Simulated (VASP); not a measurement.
SiC2: single point with PBE

Crystal: SiC2.

```
Si C
1.0
     2.54552    0.00000    0.00000
     0.00000    4.40898    0.00000
     0.00000    0.00000    8.99973
Si C
4 8
Direct
  0.00000 0.33333 0.75000
  0.50000 0.83333 0.75000
  0.50000 0.16667 0.25000
  0.00000 0.66667 0.25000
  0.00000 0.33333 0.97650
  0.50000 0.83333 0.97650
  0.00000 0.33333 0.52350
  0.50000 0.83333 0.52350
  0.50000 0.16667 0.47650
  0.00000 0.66667 0.47650
  0.50000 0.16667 0.02350
  0.00000 0.66667 0.02350
```

```yaml
Program: VASP 6.6.1
Task: single point
Functional: PBE
Potentials_or_basis: VASP PAW PBE potentials, release 64 (Si, C)
Cutoff: 520 eV
k_mesh: 8 × 6 × 4
Occupations: gaussian, width 0.2 eV
Spin: no spin polarisation
Dipole_correction: no
Further_INCAR_settings: ALGO = Normal; EDIFF = 1e-06; NBANDS = 36
```

* Pressure: 0.3 GPa
* Largest force: 0.064 eV/Å
* Band gap on the k mesh: zero (bands 24 and 25 overlap by 3.52 eV)

Forces in eV/Å, atoms in the order of the input:
```
Si   0.000 -0.019  0.000
Si   0.000 -0.019  0.000
Si   0.000  0.019  0.000
Si   0.000  0.019  0.000
C    0.000 -0.060 -0.023
C    0.000 -0.060 -0.023
C    0.000 -0.060  0.023
C    0.000 -0.060  0.023
C    0.000  0.060 -0.023
C    0.000  0.060 -0.023
C    0.000  0.060  0.023
C    0.000  0.060  0.023
```

Stress tensor (GPa, compression positive):
```
 1.07  0.00  0.00
 0.00 -1.12  0.00
 0.00  0.00  1.06
```

Levels at points of the mesh, in eV from the Fermi level:
```tsv
k point	band 20	band 21	band 22	band 23	band 24	band 25	band 26	band 27	band 28	band 29
(0.00, 0.00, 0.00)	-2.46	-2.45	-2.44	-2.44	0.77	1.72	3.88	4.52	5.26	5.35
(0.50, 0.00, 0.00)	-3.09	-2.64	-2.64	-2.32	-2.32	-0.43	-0.43	0.02	0.02	3.03
(0.00, 0.50, 0.00)	-3.49	-2.02	-2.02	0.44	0.44	3.91	3.91	4.78	4.78	5.48
(0.50, 0.50, 0.00)	-4.94	-4.85	-4.85	-3.22	-3.22	0.78	0.78	1.73	1.73	4.51
(0.00, 0.00, 0.50)	-2.45	-2.45	-2.45	0.61	0.61	0.62	0.62	5.49	5.49	5.80
(0.50, 0.00, 0.50)	-3.96	-2.68	-2.68	-2.68	-2.68	-0.38	-0.38	-0.38	-0.38	3.99
(0.00, 0.50, 0.50)	-4.34	-0.02	-0.02	-0.02	-0.02	4.17	4.17	4.17	4.17	5.62
(0.50, 0.50, 0.50)	-5.62	-3.19	-3.19	-3.19	-3.19	0.61	0.61	0.61	0.61	5.49
```

It took 3.6 min on 1 thread of Intel(R) Xeon(R) Platinum 8259CL CPU @ 2.50GHz (Skylake/Cascade Lake), with other jobs on the host, peak memory 0.3 GiB.
